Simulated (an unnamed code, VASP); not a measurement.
**Te in VASP and in the unnamed code**

INCAR

```
ALGO = Normal
EDIFF = 1E-7
ENCUT = 520
GGA = PE
ISIF = 2
ISMEAR = 0
LASPH = True
LCHARG = False
LREAL = False
LWAVE = False
NBANDS = 16
NELM = 80
PREC = Accurate
SIGMA = 0.01
```

Contents of KPOINTS:

```
k-points
0
Gamma
  12 12 6
```

POSCAR

```
Te
1.0
    4.5226078920      0.0000000000      0.0000000000
   -2.2613039460      3.9166933258      0.0000000000
    0.0000000000      0.0000000000      5.9554693894
Te
3
Direct
    0.7321941315      0.0000000000      0.3333333333
    0.0000000000      0.7321941315      0.6666666667
    0.2678058685      0.2678058685      0.0000000000
```

Input for the unnamed code:

```yaml
crystal:
  lattice:
    - [4.522607916, 0.0, 0.0]
    - [-2.261303958, 3.9166933466, 0.0]
    - [0.0, 0.0, 5.9554694044]
  atoms:
    - { symbol: Te, position: [0.7321941308, 0.0, 0.3333333333] }
    - { symbol: Te, position: [0.0, 0.7321941308, 0.6666666667] }
    - { symbol: Te, position: [0.2678058692, 0.2678058692, 0.0] }
basis:
  ecutwfc: 420
kpoints:
  mp_grid: { grid: [12, 12, 6] }
hamiltonian:
  xc: pbe
scf:
  occupations: { method: gaussian, width: 0.01 }
output:
  forces: true
  stress: true
  eigenvalues: true
```

Alike in both runs: task single point; functional PBE; k mesh 12 × 12 × 6; occupations gaussian, width 0.01 eV; no spin polarisation.

```csv
,VASP,unnamed code
version,VASP 6.6.1,unnamed code
potentials or method,"VASP PAW PBE potentials, release 64 (Te)","scalar-relativistic, plane waves, PAW"
plane-wave cutoff (eV),520,420
valence electrons in the cell,18,48
```

|  | VASP | unnamed code | unnamed code less VASP |
| --- | --- | --- | --- |
| gap on the k mesh at the Fermi level (eV) | 0.22 | 0.24 | +0.019 |
| least direct gap on the mesh (eV) | 0.22 | 0.24 | +0.019 |
| pressure (GPa) | 0.0 | 0.0 | 0.00 |
| rms of the force components (eV/Å) | 0.007 | 0.002 | -0.0051 |

Atom by atom the forces differ by 0.005 eV/Å (rms over components). VASP's potentials hold 18 valence electrons a cell and the unnamed code's 48, so a difference there can come from the potentials and not from the codes.

Neither program's run includes spin-orbit coupling.

Cost of the runs:

- unnamed code: 26 s of wall time on 1 thread of an Arm Neoverse V1, started by `dft run input.yaml --threads 1 --pin off --max-ram 2560MiB --backend cpu --events-out ev --progress --plain --runs-dir out`.

Each time is that of a single run on a host shared with other jobs, which can slow it. A time includes anything else that the run computed. The unnamed code was a development build. These times show the scale of the cost.
